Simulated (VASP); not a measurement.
# BN (Fm-3m) in VASP: relaxation of cell and atoms with HSE06

Aim: the relaxation of cell and atoms of BN with HSE06.

Everything below comes from runs of VASP 6.6.1. Logs are shortened: lines on timing, memory, paths and dates and some standing lists are left out, and cuts for length are marked.

### 1 The cell of the first run

Symmetry: Fm-3m, No. 225, cubic system. Conventional cell: a = 3.492 Å, b = 3.492 Å, c = 3.492 Å, α = 90.00°, β = 90.00°, γ = 90.00°. Within 2.3 Å of B (site symmetry m-3m) lie 6 N at 1.75 Å. Within 2.3 Å of N (site symmetry m-3m) lie 6 B at 1.75 Å.

### 2 Relaxation of cell and atoms, HSE06

POSCAR reads:

```
BN
1.0
    0.0000000000      1.7458259068      1.7458259068
    1.7458259068      0.0000000000      1.7458259068
    1.7458259068      1.7458259068      0.0000000000
B N
1 1
Direct
    0.0000000000      0.0000000000      0.0000000000
    0.5000000000      0.5000000000      0.5000000000
```

INCAR.step1 reads:

```
ALGO     = Normal         # electronic algorithm
EDIFF    = 1E-5           # SCF threshold, eV
ENCUT    = 600            # plane-wave cutoff, eV
GGA      = PE             # functional
ISMEAR   = -1             # smearing method
LASPH    = T              # aspherical terms in the spheres
LCHARG   = F              # write CHGCAR
LREAL    = F              # projectors in reciprocal space
LWAVE    = T              # write WAVECAR
NBANDS   = 11             # bands
NELM     = 100            # most SCF steps
PREC     = Accurate       # precision mode
SIGMA    = 0.02           # smearing width, eV
```

INCAR.step2 reads:

```
ALGO     = Normal         # electronic algorithm
EDIFF    = 1E-7           # SCF threshold, eV
EDIFFG   = -0.005         # ionic threshold
ENCUT    = 600            # plane-wave cutoff, eV
GGA      = PE             # functional
HFSCREEN = 0.2079         # screening, 1/A
IBRION   = 2              # ionic algorithm
ISIF     = 3              # what is computed and relaxed
ISMEAR   = -1             # smearing method
ISTART   = 1            
LASPH    = T              # aspherical terms in the spheres
LCHARG   = F              # write CHGCAR
LHFCALC  = T              # exact exchange
LREAL    = F              # projectors in reciprocal space
LWAVE    = F              # write WAVECAR
NELM     = 100            # most SCF steps
NSW      = 80             # ionic steps
PREC     = Accurate       # precision mode
PRECFOCK = Normal       
SIGMA    = 0.02           # smearing width, eV
```

KPOINTS reads:

```
k-points
0
Gamma
  8 8 8
```

Potentials or basis: VASP PAW PBE potentials, release 64 (B, N).

Launch:

```console
> cat potpaw_PBE.64/B/POTCAR potpaw_PBE.64/N/POTCAR > POTCAR
> cp INCAR.step1 INCAR
> mpirun -np 1 vasp_std > vasp.out
> cp INCAR.step2 INCAR
> mpirun -np 1 vasp_std > vasp.out
```

OUTCAR:

```text
EDIFF = 1E-7
   EDIFFG = -0.005
   ENCUT = 600
   GGA = PE
   HFSCREEN = 0.2079
   IBRION = 2
   ISIF = 3
   ISMEAR = -1
   ISTART = 1
   LASPH = T
   LHFCALC = T
   LREAL = F
   NELM = 100
   NSW = 80
   PREC = Accurate
   PRECFOCK = Normal

 ion  position               nearest neighbor table
   1  0.000  0.000  0.000-   2 1.75   2 1.75   2 1.75   2 1.75   2 1.75   2 1.75
   2  0.500  0.500  0.500-   1 1.75   1 1.75   1 1.75   1 1.75   1 1.75   1 1.75

  LATTYP: Found a face centered cubic cell.
 ALAT       =     3.4916518136

  Lattice vectors:

 A1 = (   0.0000000000,   1.7458259068,   1.7458259068)
 A2 = (   1.7458259068,   0.0000000000,   1.7458259068)
 A3 = (   1.7458259068,   1.7458259068,   0.0000000000)

Analysis of symmetry for initial positions (statically):
=====================================================================
 Subroutine PRICEL returns:
 Original cell was already a primitive cell.

 Routine SETGRP: Setting up the symmetry group for a
 face centered cubic supercell.

 Subroutine GETGRP returns: Found 48 space group operations
 (whereof 48 operations were pure point group operations)
 out of a pool of 48 trial point group operations.

The static configuration has the point symmetry O_h .

Analysis of symmetry for dynamics (positions and initial velocities):
=====================================================================
 Subroutine PRICEL returns:
 Original cell was already a primitive cell.

 Routine SETGRP: Setting up the symmetry group for a
 face centered cubic supercell.

 Subroutine GETGRP returns: Found 48 space group operations
 (whereof 48 operations were pure point group operations)
 out of a pool of 48 trial point group operations.

The dynamic configuration has the point symmetry O_h .

 Subroutine INISYM returns: Found 48 space group operations
 (whereof 48 operations are pure point group operations),
 and found     1 'primitive' translations

----------------------------------------------------------------------------------------

                                     Primitive cell

  volume of cell :      10.6422

  direct lattice vectors                    reciprocal lattice vectors
     0.000000000  1.745825907  1.745825907    -0.286397400  0.286397400  0.286397400
     1.745825907  0.000000000  1.745825907     0.286397400 -0.286397400  0.286397400
     1.745825907  1.745825907  0.000000000     0.286397400  0.286397400 -0.286397400

  length of vectors
     2.468970675  2.468970675  2.468970675     0.496054847  0.496054847  0.496054847

  position of ions in fractional coordinates (direct lattice)
     0.000000000  0.000000000  0.000000000
     0.500000000  0.500000000  0.500000000

  ion indices of the primitive-cell ions
   primitive index   ion index
                 1           1
                 2           2

----------------------------------------------------------------------------------------

 KPOINTS: k-points

Automatic generation of k-mesh.
 Grid dimensions read from file:
 generate k-points for:    8    8    8

 Generating k-lattice:

  Cartesian coordinates                     Fractional coordinates (reciprocal lattice)
    -0.035799675  0.035799675  0.035799675     0.125000000  0.000000000  0.000000000
     0.035799675 -0.035799675  0.035799675     0.000000000  0.125000000  0.000000000
     0.035799675  0.035799675 -0.035799675     0.000000000  0.000000000  0.125000000

  Length of vectors
     0.062006856  0.062006856  0.062006856

  Shift w.r.t. Gamma in fractional coordinates (k-lattice)
     0.000000000  0.000000000  0.000000000

 Subroutine IBZKPT returns following result:
 ===========================================

 Found     29 irreducible k-points:

 Following reciprocal coordinates:
            Coordinates               Weight
  0.000000  0.000000  0.000000      1.000000
  0.125000  0.000000  0.000000      8.000000
  0.250000  0.000000  0.000000      8.000000
  0.375000  0.000000  0.000000      8.000000
  0.500000  0.000000  0.000000      4.000000
  0.125000  0.125000  0.000000      6.000000
[... 16 lines left out ...]
  0.500000  0.250000  0.125000     48.000000
 -0.375000  0.250000  0.125000     24.000000
 [... further k-points ...]
   k-points           NKPTS =     29   k-points in BZ     NKDIM =    512   number of bands    NBANDS=      8
   number of dos      NEDOS =    301   number of ions     NIONS =      2
   total plane-waves  NPLWV =   8000
   dimension x,y,z NGX =    20 NGY =   20 NGZ =   20
   dimension x,y,z NGXF=    40 NGYF=   40 NGZF=   40
   ions per type =               1   1
   NGX,Y,Z   is equivalent  to a cutoff of  13.47, 13.47, 13.47 a.u.
   NGXF,Y,Z  is equivalent  to a cutoff of  26.93, 26.93, 26.93 a.u.
 SYSTEM =  unknown system
   PREC   = accura    normal or accurate (medium, high low for compatibility)
   ISTART =      1    job   : 0-new  1-cont  2-samecut
   ICHARG =      0    charge: 1-file 2-atom 10-const
   ISPIN  =      1    spin polarized calculation?
   LNONCOLLINEAR =      F non collinear calculations
   LSORBIT =      F    spin-orbit coupling
   LASPH  =      T    aspherical Exc in radial PAW
   ENCUT  =  600.0 eV  44.10 Ry    6.64 a.u.   4.93  4.93  4.93*2*pi/ulx,y,z
   NELM   =    100;   NELMIN=  2; NELMDL=  0     # of ELM steps
   EDIFF  = 0.1E-06   stopping-criterion for ELM
   LREAL  =      F    real-space projection
   EDIFFG = -.5E-02   stopping-criterion for IOM
   NSW    =     80    number of steps for IOM
   IBRION =      2    ionic relax: 0-MD 1-quasi-New 2-CG
   NFREE  =      1    steps in history (QN), initial steepest desc. (CG)
   ISIF   =      3    stress and relaxation
   ISYM   =      3    0-nonsym 1-usesym 2-fastsym
   POTIM  = 0.5000    time-step for ionic-motion
   TEBEG  =    0.0;   TEEND  =   0.0 temperature during run
   PSTRESS=    0.0 pullay stress
   NELECT =       8.0000    total number of electrons
   NUPDOWN=      -1.0000    fix difference up-down
   EMIN   =  10.00;   EMAX   =-10.00  energy-range for DOS
   EFERMI =   0.00;   METHOD = LEGACY
   ISMEAR =    -1;   SIGMA  =   0.02  broadening in eV -4-tet -1-fermi 0-gaus
   EFERMI_NEDOS =   21; number of points for ismear=-14 and -15
   IALGO  =     38    algorithm
   IMIX   =      1    mixing-type and parameters
     AMIX     =   0.40;   BMIX     =  1.00
     AMIX_MAG =   1.60;   BMIX_MAG =  1.00
  volume/ion in A,a.u.               =       5.32        35.91
  Fermi-wavevector in a.u.,A,eV,Ry     =   1.488540  2.812933 30.147134  2.215752
  Thomas-Fermi vector in A             =   2.601562
   LORBIT       =      0    0 simple, 1 ext, 2 COOP (PROOUT), +10 PAW based schemes
   GGA     = PE    functional components
   LHFCALC =     T    Hartree Fock is set to
   PRECFOCK=normal    Normal, Fast or Accurate (Low or Medium for compatibility)
   ENCUT4O =  -1.0   cutoff for four orbital integrals eV
   NKREDX  =     1    reduce k-point grid by
   NKREDY  =     1    reduce k-point grid by
   NKREDZ  =     1    reduce k-point grid by
   AEXX    =    0.2500 exact exchange contribution
   HFSCREEN=    0.2079 screening length (either q_TF or 0.3 A-1)
   HFSCREENC=   0.2079 screening length for correlation (either q_TF or 0.3 A-1)
   ENCUTFOCK=  -1.0 apply spherical cutoff to Coloumb kernel
   IVDW    =     0    specifies the selected vdW correction
   LEPSILON=     F    determine dielectric tensor
   LRPA    =     F    only Hartree local field effects (RPA)
 conjugate gradient relaxation of ions
 non-spin polarized calculation
  energy-cutoff  :      600.00
  volume of cell :       10.64
 maximum number of plane-waves:       363
  NGX = 16; NGY = 16; NGZ = 16

--------------------------------------- Ionic step        1  -------------------------------------------

 number of electron       8.0000001 magnetization

 Free energy of the ion-electron system (eV)
  ---------------------------------------------------
  ext. energy  EPLUGINS =         0.00000000
  ---------------------------------------------------
  free energy    TOTEN  =       -16.58520778 eV

  energy without entropy =      -16.58520778  energy(sigma->0) =      -16.58520778

------------------------ aborting loop because EDIFF is reached ----------------------------------------

  FORCE on cell =-STRESS in cart. coord.  units (eV):
  Direction    XX          YY          ZZ          XY          YZ          ZX
  --------------------------------------------------------------------------------------
  -------------------------------------------------------------------------------------
  Total       -0.5424535     -0.5424535     -0.5424535      0.0000000     -0.0000000     -0.0000000
  in kB      -81.6658079    -81.6658079    -81.6658079      0.0000000     -0.0000000     -0.0000000
  external PRESSURE =     -81.6658079 kB  Pullay stress =       0.0000000 kB
[... 57 lines left out ...]
  energy  without entropy=      -16.5851425792  energy(sigma->0) =      -16.58514258

--------------------------------------- Ionic step        3  -------------------------------------------

 number of electron       8.0000002 magnetization

 Free energy of the ion-electron system (eV)
  ---------------------------------------------------
  ext. energy  EPLUGINS =         0.00000000
  ---------------------------------------------------
  free energy    TOTEN  =       -16.59060942 eV

  energy without entropy =      -16.59060942  energy(sigma->0) =      -16.59060942

 E-fermi :  10.5039     XC(G=0): -11.2710

 val. band max:        9.9697708481   @ k =  -0.2500   0.1250   0.0000
 cond. band min:      12.4620573291   @ k =   0.5000   0.5000   0.0000
 fundamental gap:      2.4922864811
 Fermi energy:        10.5038525051

 k-point     1 :       0.0000    0.0000    0.0000
  band No.  band energies     occupation
      1     -14.8596      2.00000
      2       9.0451      2.00000
      3       9.0451      2.00000
      4       9.0451      2.00000
      5      21.4265      0.00000
      6      24.4105      0.00000
      7      24.4105      0.00000
      8      24.4105      0.00000
[... 243 lines left out ...]
 k-point    24 :      -0.3750    0.2500    0.1250
  band No.  band energies     occupation
      1      -7.9745      2.00000
      2      -2.7929      2.00000
      3       3.9539      2.00000
      4       6.2133      2.00000
      5      17.7058      0.00000
      6      18.3705      0.00000
      7      23.7279      0.00000
      8      27.3924      0.00000

 [... further k-points ...]

------------------------ aborting loop because EDIFF is reached ----------------------------------------

  FORCE on cell =-STRESS in cart. coord.  units (eV):
  Direction    XX          YY          ZZ          XY          YZ          ZX
  --------------------------------------------------------------------------------------
  -------------------------------------------------------------------------------------
  Total       -0.0015926     -0.0015926     -0.0015926      0.0000000     -0.0000000      0.0000000
  in kB       -0.2445418     -0.2445418     -0.2445418      0.0000000     -0.0000000      0.0000000
  external PRESSURE =      -0.2445418 kB  Pullay stress =       0.0000000 kB
[... 17 lines left out ...]
  FREE ENERGIE OF THE ION-ELECTRON SYSTEM (eV)
  ---------------------------------------------------
  free  energy   TOTEN  =       -16.5906094232 eV

  energy  without entropy=      -16.5906094232  energy(sigma->0) =      -16.59060942

 reached required accuracy - stopping structural energy minimisation
```

Run time: 26 min. Hardware: 1 thread of AMD EPYC 9R45 (Zen 5), shared host; peak memory 0.2 GiB.

What came out:

```
Free energy                           : -16.5906 eV
Relaxed volume                        : 5.22 Å³/atom
Relaxed cell                          : a = 2.453 Å, b = 2.453 Å, c = 2.453 Å, α = 60.00°, β = 60.00°, γ = 60.00°
Space group after relaxing (to 0.1 Å) : Fm-3m (No. 225)
Energy gained by relaxing             : 2.7 meV/atom
Ionic steps                           : 3
Pressure after relaxing               : 0.0 GPa
Band gap on the k mesh                : 2.49 eV (least direct gap 7.32 eV)
```

The path:
```
step  energy change (eV)  largest force (eV/Å)  pressure (GPa)  volume (Å³)
   1              0.0000                0.0000           -8.17        10.64
   2              0.0001                0.0000            8.74        10.23
   3             -0.0054                0.0000           -0.02        10.43
```

Final structure:
```xyz
2
Lattice="0.0000 1.7344 1.7344 1.7344 0.0000 1.7344 1.7344 1.7344 0.0000" Properties=species:S:1:pos:R:3 pbc="T T T"
B     0.0000    0.0000    0.0000
N     1.7344    1.7344    1.7344
```

Levels at points of the mesh, in eV from the valence-band top:
| k point | band 1 | band 2 | band 3 | band 4 | band 5 | band 6 | band 7 | band 8 |
| --- | --- | --- | --- | --- | --- | --- | --- | --- |
| (0.00, 0.00, 0.00) | -24.83 | -0.92 | -0.92 | -0.92 | 11.46 | 14.44 | 14.44 | 14.44 |
| (0.50, 0.00, 0.00) | -19.14 | -13.91 | -0.61 | -0.61 | 6.71 | 6.71 | 9.04 | 16.31 |
| (0.50, 0.50, 0.00) | -16.03 | -13.11 | -6.18 | -6.18 | 2.49 | 10.05 | 17.32 | 17.32 |

Caveat: the structure was generated, so it needn't be the stable form of BN; the PAW data sets were made with another functional, which shifts forces and pressure a little. A k mesh can miss the band edges.
